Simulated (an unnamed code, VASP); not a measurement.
**One calculation of TiN, two programs**

```
CELL_PARAMETERS angstrom
0.00000 2.11625 2.11625
2.11625 0.00000 2.11625
2.11625 2.11625 0.00000
ATOMIC_POSITIONS crystal
Ti 0.00000 0.00000 0.00000
N 0.50000 0.50000 0.50000
```

Alike in both runs: functional r2SCAN; k mesh 18 × 18 × 18; occupations gaussian, width 0.1 eV; no spin polarisation.

The unnamed code relaxed the structure, and its values are those at the end. VASP's run is a single point on that final structure, the one shown.

|  | VASP | unnamed code |
| --- | --- | --- |
| version | VASP 6.6.1 | unnamed code |
| potentials or method | VASP PAW PBE potentials, release 64 (Ti_sv, N_h) | scalar-relativistic, plane waves, PAW |
| plane-wave cutoff (eV) | 1460 | 500 |
| valence electrons in the cell | 17 | 17 |

|  | VASP | unnamed code | unnamed code less VASP |
| --- | --- | --- | --- |
| gap on the k mesh at the Fermi level (eV) | none | none | - |
| pressure (GPa) | 1.4 | 0.0 | -1.43 |

VASP's potentials were made for PBE, not for r2SCAN. A gap of «none» marks a metal or a gap that the smearing closes.

How long it took:

- unnamed code: 54 s of wall time on 1 thread of an Intel Xeon at 2.5 GHz (Skylake/Cascade Lake), started by `dft run input.yaml --threads 1 --pin off --max-ram 2560MiB --backend cpu --events-out ev --progress --plain --runs-dir out`.

Each run was timed once on a shared host, so it is rough. The unnamed code's time covers its whole relaxation, of 4 steps. The unnamed code was a development build. These times show the scale of the cost.
